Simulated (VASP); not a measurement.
Runs of VASP 6.6.1 on Ge2SbO3. The structure is that of space group P4/mmm (No. 123), or close to it. The cells are those of the table. The cell was generated, and may not be a known phase.

| task | cell | k mesh | cutoff (eV) | gap on the mesh (eV) | pressure (GPa) |
| --- | --- | --- | --- | --- | --- |
| single point | a = 5.091, b = 5.091, c = 4.118 Å, 6 atoms | 4 × 4 × 4 | 520 | none | 7.3 |
| single point | a = 4.183, b = 4.183, c = 5.455 Å, 6 atoms | 10 × 10 × 8 | 520 | none | (a) |
| single point | a = 4.180, b = 4.180, c = 5.494 Å, 6 atoms | 4 × 4 × 4 | 520 | none | 0.1 |
| relaxation of cell and atoms | relaxed from a = 5.091, b = 5.091, c = 4.118 Å, 6 atoms | 4 × 4 × 4 | 600 | none | -0.3 |

Alike in all rows: level PBE; potentials or basis VASP PAW PBE potentials, release 64 (Ge_d, Sb, O); no spin polarisation; smearing gaussian 0.1 eV.

Problem. Fill in the values left out.

Solution. (a) 0.0.

Caveats: some runs use coarse meshes; spin-orbit coupling is left out, which moves the levels of the heavy elements; an odd number of electrons without spin polarisation forces a metal; a magnetic or distorted state may lie lower; a cell axis changed by over 15 % at a fixed basis, so the end point is rough (at least some runs).

A k mesh can miss the band edges, and the runs leave out spin-orbit coupling on Ge, Sb.

A gap of «none» marks levels without a gap at the run's occupations.

Wall time of the runs with 6 atoms in the input: PBE single point (3 runs), 34 s to 2.8 min each; PBE cell relaxation, 5.1 min. They ran on one MPI rank of AMD EPYC 9R45 (Zen 5). Launch command: `mpirun -np 1 vasp_std > vasp.out`. This isn't a like-for-like benchmark. The hosts were shared, so the times are rough.
